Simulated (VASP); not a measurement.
# MnO (Fm-3m) in VASP: further runs, part 2 of 2

VASP 6.6.1. The steps go on from the part before.

## 4. Single point, r2SCAN-based global hybrid with 50 % exact exchange, collinear spin, ferromagnetic start

POSCAR

```
MnO
1.0
    0.0000000000      2.2239077028      2.2239077028
    2.2239077028      0.0000000000      2.2239077028
    2.2239077028      2.2239077028      0.0000000000
Mn O
1 1
Direct
    0.0000000000      0.0000000000      0.0000000000
    0.5000000000      0.5000000000      0.5000000000
```

INCAR.step1

```
ALGO = Normal
EDIFF = 1E-5
ENCUT = 520
GGA = PE
ISIF = 2
ISMEAR = -1
ISPIN = 2
KPAR = 4
LASPH = T
LMAXMIX = 4
LORBIT = 11
LREAL = F
LWAVE = T
MAGMOM = 4 0
NBANDS = 20
NELM = 150
PREC = Accurate
SIGMA = 0.05
```

INCAR.step2

```
AEXX = 0.5
ALGO = Normal
EDIFF = 1E-7
ENCUT = 520
ISIF = 2
ISMEAR = -1
ISPIN = 2
ISTART = 1
KPAR = 4
LASPH = T
LCHARG = T
LHFCALC = T
LMAXMIX = 4
LMIXTAU = T
LORBIT = 11
LREAL = F
LVHAR = T
LWAVE = F
MAGMOM = 4 0
METAGGA = R2SCAN
NBANDS = 20
NELM = 150
PREC = Accurate
PRECFOCK = Normal
SIGMA = 0.05
```

KPOINTS

```
k-points
0
Gamma
  6 6 6
```

Potentials or basis: VASP PAW PBE potentials, release 64 (Mn_pv, O).

On the command line:

```bash
cat potpaw_PBE.64/Mn_pv/POTCAR potpaw_PBE.64/O/POTCAR > POTCAR
cp INCAR.step1 INCAR
mpirun -np 4 vasp_std > vasp.out
cp INCAR.step2 INCAR
mpirun -np 4 vasp_std > vasp.out
```

OUTCAR:

```text
AEXX = 0.5
   EDIFF = 1E-7
   ENCUT = 520
   ISIF = 2
   ISMEAR = -1
   ISPIN = 2
   ISTART = 1
   LASPH = T
   LHFCALC = T
   LORBIT = 11
   LREAL = F
   METAGGA = R2SCAN
   NELM = 150
   PREC = Accurate
   PRECFOCK = Normal

 ion  position               nearest neighbor table
   1  0.000  0.000  0.000-   2 2.22   2 2.22   2 2.22   2 2.22   2 2.22   2 2.22
   2  0.500  0.500  0.500-   1 2.22   1 2.22   1 2.22   1 2.22   1 2.22   1 2.22

  LATTYP: Found a face centered cubic cell.
 ALAT       =     4.4478154056

  Lattice vectors:

 A1 = (   0.0000000000,   2.2239077028,   2.2239077028)
 A2 = (   2.2239077028,   0.0000000000,   2.2239077028)
 A3 = (   2.2239077028,   2.2239077028,   0.0000000000)

Analysis of symmetry for initial positions (statically):
=====================================================================
 Subroutine PRICEL returns:
 Original cell was already a primitive cell.

 Routine SETGRP: Setting up the symmetry group for a
 face centered cubic supercell.

 Subroutine GETGRP returns: Found 48 space group operations
[... 922 lines left out ...]
     19      38.7732      0.00000
     20      38.8403      0.00000

------------------------ aborting loop because EDIFF is reached ----------------------------------------

  FORCE on cell =-STRESS in cart. coord.  units (eV):
  Direction    XX          YY          ZZ          XY          YZ          ZX
  --------------------------------------------------------------------------------------
  -------------------------------------------------------------------------------------
  Total       -0.3411014     -0.3411014     -0.3411014     -0.0000000      0.0000000     -0.0000000
  in kB      -24.8435579    -24.8435579    -24.8435579     -0.0000000      0.0000000     -0.0000000
  external PRESSURE =     -24.8435579 kB  Pullay stress =       0.0000000 kB

 VOLUME and BASIS-vectors are now :
 -----------------------------------------------------------------------------
  energy-cutoff  :      520.00
  volume of cell :       22.00
      direct lattice vectors                 reciprocal lattice vectors
     0.000000000  2.223907703  2.223907703    -0.224829474  0.224829474  0.224829474
     2.223907703  0.000000000  2.223907703     0.224829474 -0.224829474  0.224829474
     2.223907703  2.223907703  0.000000000     0.224829474  0.224829474 -0.224829474

 POSITION                                       TOTAL-FORCE (eV/Angst)
 -----------------------------------------------------------------------------------
      0.00000      0.00000      0.00000         0.000000     -0.000000      0.000000
      2.22391      2.22391      2.22391        -0.000000      0.000000     -0.000000
 -----------------------------------------------------------------------------------
    total drift:                               -0.000000     -0.000000     -0.000000

  FREE ENERGIE OF THE ION-ELECTRON SYSTEM (eV)
  ---------------------------------------------------
  free  energy   TOTEN  =       -39.1651480107 eV

  energy  without entropy=      -39.1651480106  energy(sigma->0) =      -39.16514801

 total charge

# of ion       s       p       d       tot
------------------------------------------
    1        0.188   6.169   4.946  11.303
    2        1.559   3.533   0.000   5.092
--------------------------------------------------
tot          1.747   9.702   4.946  16.395

 magnetization (x)

# of ion       s       p       d       tot
------------------------------------------
    1        0.016   0.011   4.620   4.647
    2        0.025   0.160   0.000   0.186
--------------------------------------------------
tot          0.041   0.172   4.620   4.833
```

OUTCAR.step1:

```text
EDIFF = 1E-5
   ENCUT = 520
   GGA = PE
   ISIF = 2
   ISMEAR = -1
   ISPIN = 2
   LASPH = T
   LORBIT = 11
   LREAL = F
[... 971 lines left out ...]

  energy  without entropy=      -16.4135958225  energy(sigma->0) =      -16.41532049

 total charge

# of ion       s       p       d       tot
------------------------------------------
    1        0.203   6.175   4.975  11.353
    2        1.562   3.410   0.000   4.972
--------------------------------------------------
tot          1.764   9.585   4.975  16.325

 magnetization (x)

# of ion       s       p       d       tot
------------------------------------------
    1        0.035   0.026   4.240   4.300
    2        0.030   0.160   0.000   0.190
--------------------------------------------------
tot          0.065   0.186   4.240   4.490
```

OSZICAR.step1:

```text
N       E                     dE             d eps       ncg     rms          rms(c)
DAV:   1     0.168546229125E+03    0.16855E+03   -0.10453E+04  1288   0.112E+03
DAV:   2    -0.104058129867E+02   -0.17895E+03   -0.16700E+03  1316   0.326E+02
DAV:   3    -0.186609828859E+02   -0.82552E+01   -0.81763E+01  1444   0.753E+01
DAV:   4    -0.187205387470E+02   -0.59556E-01   -0.59544E-01  1456   0.659E+00
DAV:   5    -0.187210663945E+02   -0.52765E-03   -0.52764E-03  1412   0.618E-01    0.139E+01
DAV:   6    -0.166995460680E+02    0.20215E+01   -0.98616E+00  1752   0.338E+01    0.132E+01
DAV:   7    -0.164326986089E+02    0.26685E+00   -0.12007E+00  1468   0.152E+01    0.774E+00
DAV:   8    -0.164274312069E+02    0.52674E-02   -0.11650E-01  1412   0.246E+00    0.444E+00
DAV:   9    -0.164165840750E+02    0.10847E-01   -0.23086E-02  1380   0.169E+00    0.632E-01
DAV:  10    -0.164168411647E+02   -0.25709E-03   -0.32445E-03  1340   0.593E-01    0.126E-01
DAV:  11    -0.164170031652E+02   -0.16200E-03   -0.37251E-04  1420   0.164E-01    0.576E-02
DAV:  12    -0.164170352114E+02   -0.32046E-04   -0.16545E-05  1368   0.409E-02    0.256E-02
DAV:  13    -0.164170451668E+02   -0.99555E-05   -0.80696E-06  1252   0.240E-02
   1 F= -.16417045E+02 E0= -.16415320E+02  d E =-.344934E-02  mag=     4.7230
```

Run time: 50 min. Hardware: 4 MPI ranks of Oxide Virtual Turin-like, shared host; peak memory 0.14 GiB.

What came out:

- Free energy: -39.1651 eV
- Pressure: -2.5 GPa
- Band gap on the k mesh: 5.12 eV (least direct gap 7.33 eV)
- Net moment: 5.00 μB per cell
- Site moments: Mn +4.65; O +0.19 μB
- Valence electrons inside the program's atomic spheres: Mn 11.30; O 5.09

Caveat: the PAW data sets were made with another functional, which shifts forces and pressure a little; a cell with one magnetic atom can't hold antiferromagnetic order, which such compounds often take.

## 5. Single point, PBE0, collinear spin, ferromagnetic start

This run uses another cell than the first one, of 11.44 Å³/atom.

POSCAR

```
MnO
1.0
    0.0000000000      2.2531730023      2.2531730023
    2.2531730023      0.0000000000      2.2531730023
    2.2531730023      2.2531730023      0.0000000000
Mn O
1 1
Direct
    0.0000000000      0.0000000000      0.0000000000
    0.5000000000      0.5000000000      0.5000000000
```

INCAR.step1

```
PREC = Accurate ; ENCUT = 520
EDIFF = 1E-5 ; ISMEAR = -1
SIGMA = 0.05 ; LREAL = F
LASPH = T ; NELM = 150
ALGO = Normal ; ISIF = 2
LWAVE = T ; LCHARG = F
ISPIN = 2 ; MAGMOM = 4 0
LORBIT = 11 ; LMAXMIX = 4
NBANDS = 20 ; GGA = PE
KPAR = 4
```

INCAR.step2

```
PREC = Accurate ; ENCUT = 520
EDIFF = 1E-6 ; ISMEAR = -1
SIGMA = 0.05 ; LREAL = F
LASPH = T ; NELM = 150
ALGO = Normal ; ISIF = 2
LWAVE = F ; LCHARG = F
ISPIN = 2 ; MAGMOM = 4 0
LORBIT = 11 ; LMAXMIX = 4
GGA = PE ; LHFCALC = T
AEXX = 0.25 ; PRECFOCK = Normal
NBANDS = 20 ; ISTART = 1
KPAR = 4
```

KPOINTS

```
Automatic mesh
0
Gamma
  6 6 6
```

Potentials or basis: VASP PAW PBE potentials, release 64 (Mn_pv, O).

On the command line:

```bash
cat potpaw_PBE.64/Mn_pv/POTCAR potpaw_PBE.64/O/POTCAR > POTCAR
cp INCAR.step1 INCAR
mpirun -np 4 vasp_std > vasp.out
cp INCAR.step2 INCAR
mpirun -np 4 vasp_std > vasp.out
```

OUTCAR:

```text
PREC = Accurate
   ENCUT = 520
   EDIFF = 1E-6
   ISMEAR = -1
   LREAL = F
   LASPH = T
   NELM = 150
   ISIF = 2
   ISPIN = 2
   LORBIT = 11
   GGA = PE
   LHFCALC = T
   AEXX = 0.25
   PRECFOCK = Normal
   ISTART = 1

 ion  position               nearest neighbor table
   1  0.000  0.000  0.000-   2 2.25   2 2.25   2 2.25   2 2.25   2 2.25   2 2.25
   2  0.500  0.500  0.500-   1 2.25   1 2.25   1 2.25   1 2.25   1 2.25   1 2.25

  LATTYP: Found a face centered cubic cell.
 ALAT       =     4.5063460046

  Lattice vectors:

 A1 = (   0.0000000000,   2.2531730023,   2.2531730023)
 A2 = (   2.2531730023,   0.0000000000,   2.2531730023)
 A3 = (   2.2531730023,   2.2531730023,   0.0000000000)

Analysis of symmetry for initial positions (statically):
=====================================================================
 Subroutine PRICEL returns:
 Original cell was already a primitive cell.

 Routine SETGRP: Setting up the symmetry group for a
 face centered cubic supercell.

 Subroutine GETGRP returns: Found 48 space group operations
 (whereof 48 operations were pure point group operations)
 out of a pool of 48 trial point group operations.

The static configuration has the point symmetry O_h .

Analysis of symmetry for dynamics (positions and initial velocities):
=====================================================================
 Subroutine PRICEL returns:
 Original cell was already a primitive cell.

 Routine SETGRP: Setting up the symmetry group for a
 face centered cubic supercell.

 Subroutine GETGRP returns: Found 48 space group operations
 (whereof 48 operations were pure point group operations)
 out of a pool of 48 trial point group operations.

The dynamic configuration has the point symmetry O_h .

Analysis of structural, dynamic, and magnetic symmetry:
[... 150 lines left out ...]
  ---------------------------------------------------
  ext. energy  EPLUGINS =         0.00000000
  ---------------------------------------------------
  free energy    TOTEN  =       -25.48519272 eV

  energy without entropy =      -25.48519272  energy(sigma->0) =      -25.48519272

 E-fermi :   6.2415     XC(G=0):  -9.0930

 val. band max:        5.2230994049   @ k =   0.5000   0.0000   0.0000
 cond. band min:       7.1310212457   @ k =   0.0000   0.0000   0.0000
 fundamental gap:      1.9079218408
 Fermi energy:         6.2414535264

 spin component 1

 k-point     1 :       0.0000    0.0000    0.0000
  band No.  band energies     occupation
      1     -48.4273      1.00000
      2     -48.4273      1.00000
      3     -48.4273      1.00000
      4     -15.8534      1.00000
      5       1.3024      1.00000
      6       1.3024      1.00000
[... 344 lines left out ...]
      6      -0.5972      1.00000
[... 12 lines left out ...]
     19      33.5071      0.00000
     20      35.7066      0.00000
 Fermi energy:         6.2414535264

 spin component 2

 k-point     1 :       0.0000    0.0000    0.0000
  band No.  band energies     occupation
      1     -41.6229      1.00000
      2     -41.6228      1.00000
      3     -41.6228      1.00000
      4     -15.3009      1.00000
      5       2.6798      1.00000
      6       2.6798      1.00000
[... 357 lines left out ...]
     19      35.0783      0.00000
     20      36.2227      0.00000

------------------------ aborting loop because EDIFF is reached ----------------------------------------

  FORCE on cell =-STRESS in cart. coord.  units (eV):
  Direction    XX          YY          ZZ          XY          YZ          ZX
  --------------------------------------------------------------------------------------
  -------------------------------------------------------------------------------------
  Total       -0.6836097     -0.6836097     -0.6836097     -0.0000000      0.0000000      0.0000000
  in kB      -47.8746007    -47.8746007    -47.8746007     -0.0000000      0.0000000      0.0000000
  external PRESSURE =     -47.8746007 kB  Pullay stress =       0.0000000 kB

 VOLUME and BASIS-vectors are now :
 -----------------------------------------------------------------------------
  energy-cutoff  :      520.00
  volume of cell :       22.88
      direct lattice vectors                 reciprocal lattice vectors
     0.000000000  2.253173002  2.253173002    -0.221909281  0.221909281  0.221909281
     2.253173002  0.000000000  2.253173002     0.221909281 -0.221909281  0.221909281
     2.253173002  2.253173002  0.000000000     0.221909281  0.221909281 -0.221909281

 POSITION                                       TOTAL-FORCE (eV/Angst)
 -----------------------------------------------------------------------------------
      0.00000      0.00000      0.00000         0.000000      0.000000      0.000000
      2.25317      2.25317      2.25317        -0.000000     -0.000000     -0.000000
 -----------------------------------------------------------------------------------
    total drift:                                0.000000     -0.000000      0.000000

  FREE ENERGIE OF THE ION-ELECTRON SYSTEM (eV)
  ---------------------------------------------------
  free  energy   TOTEN  =       -25.4851927201 eV

  energy  without entropy=      -25.4851927199  energy(sigma->0) =      -25.48519272

 total charge

# of ion       s       p       d       tot
------------------------------------------
    1        0.189   6.163   4.931  11.283
    2        1.556   3.463   0.000   5.019
--------------------------------------------------
tot          1.745   9.626   4.931  16.303

 magnetization (x)

# of ion       s       p       d       tot
------------------------------------------
    1        0.025   0.018   4.550   4.593
    2        0.025   0.163   0.000   0.187
--------------------------------------------------
tot          0.050   0.181   4.550   4.781
```

Wall time 24 min (4 MPI ranks of AMD EPYC 9755, shared host); peak memory 0.13 GiB.

Results:

* Free energy: -25.4852 eV
* Pressure: -4.8 GPa
* Band gap on the k mesh: 1.91 eV (least direct gap 4.45 eV)
* Net moment: 5.00 μB per cell
* Site moments: Mn +4.59; O +0.19 μB
* Valence electrons inside the program's atomic spheres: Mn 11.28; O 5.02

Levels at points of the mesh, in eV from the valence-band top:
Spin up:
```
           k point  band 8  band 9  band 10  band 11  band 12  band 13  band 14  band 15  band 16  band 17
(0.00, 0.00, 0.00)   -3.58   -3.58    -3.15    -3.15    -3.15     1.91    16.67    18.98    18.98    18.98
(0.50, 0.00, 0.00)   -3.12   -3.12    -2.43     0.00     0.00     6.05    10.71    14.63    14.63    21.12
(0.50, 0.50, 0.00)   -4.28   -3.20    -2.87    -2.87    -2.85     7.68    10.81    12.81    16.65    16.65
```
Spin down:
```csv
k point,band 5,band 6,band 7,band 8,band 9,band 10
"(0.00, 0.00, 0.00)",-2.54,-2.54,-2.54,3.36,5.01,5.01
"(0.50, 0.00, 0.00)",-6.80,-3.95,-3.95,6.26,6.54,6.54
"(0.50, 0.50, 0.00)",-5.90,-3.64,-3.64,2.98,6.43,6.49
```

Caveat: the cell stands under tension; the PAW data sets were made with another functional, which shifts forces and pressure a little; a cell with one magnetic atom can't hold antiferromagnetic order, which such compounds often take.

## 6. Relaxation of cell and atoms, PBEsol-based screened hybrid with 25 % exact exchange, collinear spin, ferromagnetic start

POSCAR

```
MnO
1.0
    0.0000000000      2.2239077028      2.2239077028
    2.2239077028      0.0000000000      2.2239077028
    2.2239077028      2.2239077028      0.0000000000
Mn O
1 1
Direct
    0.0000000000      0.0000000000      0.0000000000
    0.5000000000      0.5000000000      0.5000000000
```

INCAR.step1

```
SYSTEM = MnO
PREC     = Accurate       ! precision mode
ENCUT    = 600            ! plane-wave cutoff, eV
EDIFF    = 1E-5           ! SCF threshold, eV
ISMEAR   = -1             ! smearing method
SIGMA    = 0.05           ! smearing width, eV
LREAL    = .FALSE.        ! projectors in reciprocal space
LASPH    = .TRUE.         ! aspherical terms in the spheres
NELM     = 150            ! most SCF steps
ALGO     = Normal         ! electronic algorithm
LWAVE    = .TRUE.         ! write WAVECAR
LCHARG   = .FALSE.        ! write CHGCAR
ISPIN    = 2              ! spin polarisation
MAGMOM   = 4 0            ! initial moments
LORBIT   = 11             ! projections on sites
LMAXMIX  = 4              ! l up to which the mixer works
GGA      = PE             ! functional
NBANDS   = 20             ! bands
KPAR     = 4
```

INCAR.step2

```
SYSTEM = MnO
PREC     = Accurate       ! precision mode
ENCUT    = 600            ! plane-wave cutoff, eV
EDIFF    = 1E-6           ! SCF threshold, eV
ISMEAR   = -1             ! smearing method
SIGMA    = 0.05           ! smearing width, eV
LREAL    = .FALSE.        ! projectors in reciprocal space
LASPH    = .TRUE.         ! aspherical terms in the spheres
NELM     = 150            ! most SCF steps
ALGO     = Normal         ! electronic algorithm
ISIF     = 3              ! what is computed and relaxed
LWAVE    = .FALSE.        ! write WAVECAR
LCHARG   = .FALSE.        ! write CHGCAR
ISPIN    = 2              ! spin polarisation
MAGMOM   = 4 0            ! initial moments
LORBIT   = 11             ! projections on sites
LMAXMIX  = 4              ! l up to which the mixer works
GGA      = PS             ! functional
LHFCALC  = .TRUE.         ! exact exchange
AEXX     = 0.25           ! exact-exchange fraction
HFSCREEN = 0.207          ! screening, 1/A
PRECFOCK = Normal       
IBRION   = 2              ! ionic algorithm
NSW      = 60             ! ionic steps
EDIFFG   = -0.01          ! ionic threshold
ISTART   = 1            
KPAR     = 4
```

KPOINTS

```
Automatic mesh
0
G
  5 5 5
  0 0 0
```

Potentials or basis: VASP PAW PBE potentials, release 64 (Mn_pv, O).

On the command line:

```bash
cat potpaw_PBE.64/Mn_pv/POTCAR potpaw_PBE.64/O/POTCAR > POTCAR
cp INCAR.step1 INCAR
mpirun -np 4 vasp_std > vasp.out
cp INCAR.step2 INCAR
mpirun -np 4 vasp_std > vasp.out
```

It took 46 min on 4 MPI ranks of Oxide Virtual Turin-like, shared host; peak memory 0.25 GiB.

It converged, with:

* Free energy: -24.2986 eV
* Relaxed volume: 10.78 Å³/atom
* Relaxed cell: a = 3.124 Å, b = 3.124 Å, c = 3.124 Å, α = 60.00°, β = 60.00°, γ = 60.00°
* Space group after relaxing (to 0.1 Å): Fm-3m (No. 225)
* Energy gained by relaxing: 2.4 meV/atom
* Ionic steps: 3
* Pressure after relaxing: 0.0 GPa
* Band gap on the k mesh: 1.40 eV (least direct gap 4.13 eV)
* Net moment: 5.00 μB per cell
* Site moments: Mn +4.57; O +0.20 μB
* Valence electrons inside the program's atomic spheres: Mn 11.35; O 5.03

Step by step:
```tsv
step	energy change (eV)	largest force (eV/Å)	pressure (GPa)	volume (Å³)
1	0.0000	0.0000	-3.42	22.00
2	-0.0026	0.0000	2.50	21.26
3	-0.0048	0.0000	-0.03	21.55
```

Final structure:
```
Mn O
1.0
     0.00000    2.20883    2.20883
     2.20883    0.00000    2.20883
     2.20883    2.20883    0.00000
Mn O
1 1
Direct
  0.00000 0.00000 0.00000
  0.50000 0.50000 0.50000
```

Levels at points of the mesh, in eV from the valence-band top:
Spin up:
```tsv
k point	band 8	band 9	band 10	band 11	band 12	band 13	band 14	band 15
(0.00, 0.00, 0.00)	-3.52	-3.52	-3.43	-3.43	-3.43	1.40	15.98	18.62
```
Spin down:
```tsv
k point	band 5	band 6	band 7	band 8	band 9	band 10
(0.00, 0.00, 0.00)	-2.73	-2.73	-2.73	2.88	4.09	4.09
```

Caveat: the k points lie up to 0.49 Å⁻¹ apart in the final cell; the PAW data sets were made with another functional, which shifts forces and pressure a little; an odd mesh through Γ misses points on the zone boundary, where band edges can lie; a cell with one magnetic atom can't hold antiferromagnetic order, which such compounds often take.

## 7. The runs side by side

```csv
task,level,cell,k mesh,cutoff (eV),share of exact exchange,screening parameter,gap on the mesh (eV),pressure (GPa),moment (μB),relaxed volume (Å³/atom)
relaxation of cell and atoms,HF,"relaxed from a = 3.145 Å, angles 60.0°, 2 atoms",5 × 5 × 5,600,1,-,10.98,0.0,5.00,11.55
single point,r2SCAN-based global hybrid with 10 % exact exchange,"a = 3.145 Å, angles 60.0°, 2 atoms",6 × 6 × 6,520,0.1,-,0.93,-0.1,5.00,-
single point,r2SCAN-based global hybrid with 50 % exact exchange,"a = 3.145 Å, angles 60.0°, 2 atoms",6 × 6 × 6,520,0.5,-,5.12,-2.5,5.00,-
single point,PBE0,"a = 3.186 Å, angles 60.0°, 2 atoms",6 × 6 × 6,520,0.25,-,1.91,-4.8,5.00,-
relaxation of cell and atoms,PBEsol-based screened hybrid with 25 % exact exchange,"relaxed from a = 3.145 Å, angles 60.0°, 2 atoms",5 × 5 × 5,600,0.25,0.207 1/Å,1.40,0.0,5.00,10.78
```

Alike in all rows: potentials or basis VASP PAW PBE potentials, release 64 (Mn_pv, O); spin collinear, ferromagnetic start; smearing fermi-dirac 0.05 eV.

Caveats: some runs use coarse meshes; the PAW data sets were made with another functional, which shifts forces and pressure a little; a cell with one magnetic atom can't hold antiferromagnetic order, which such compounds often take; an odd mesh through Γ misses points on the zone boundary, where band edges can lie (at least some runs); the cell stands under tension (at least some runs).

Total energies depend on the potentials used, so only differences within one code and one set of settings carry meaning.
